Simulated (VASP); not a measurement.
Ce:

```
Ce
1.0
     0.00000    2.58060    2.58060
     2.58060    0.00000    2.58060
     2.58060    2.58060    0.00000
Ce
1
Direct
  0.00000 0.00000 0.00000
```

Base run:

| Item | Value |
| --- | --- |
| Program | VASP 6.6.1 |
| Functional | LDA |
| Potentials or basis | VASP PAW LDA potentials, release 64 (Ce) |
| Cutoff | 500 eV |
| k mesh | 10 × 10 × 10 |
| Occupations | fermi-dirac, width 0.1 eV |
| Spin | collinear spin, ferromagnetic start |
| Starting moments | [1.0] μB |

Its results: net moment 0.58 μB per cell; site moments Ce +0.51 μB.

Problem. The run is repeated on the same cell with these changes: cutoff from 500 eV to 400 eV; hubbard terms from none to Ce f U = 3.0 eV. What comes out?

Solution. Net moment 0.05 μB per cell; site moments Ce +0.04 μB.

Caveats: the magnetic or orbital state may not be the lowest; the cell stands under tension (at least some runs); the moments typed at the start vanished in this run (at least some runs).

Cost: of two timed runs behind this, the shorter took 68 s of wall time and the longer 89 s, on one MPI rank of Intel Xeon (Emerald Rapids) or Intel Xeon 8481C. Of these: LDA single point, 68 s. Launch command: `mpirun -np 1 vasp_std > vasp.out`. The hosts were shared with other jobs, which can slow a run.
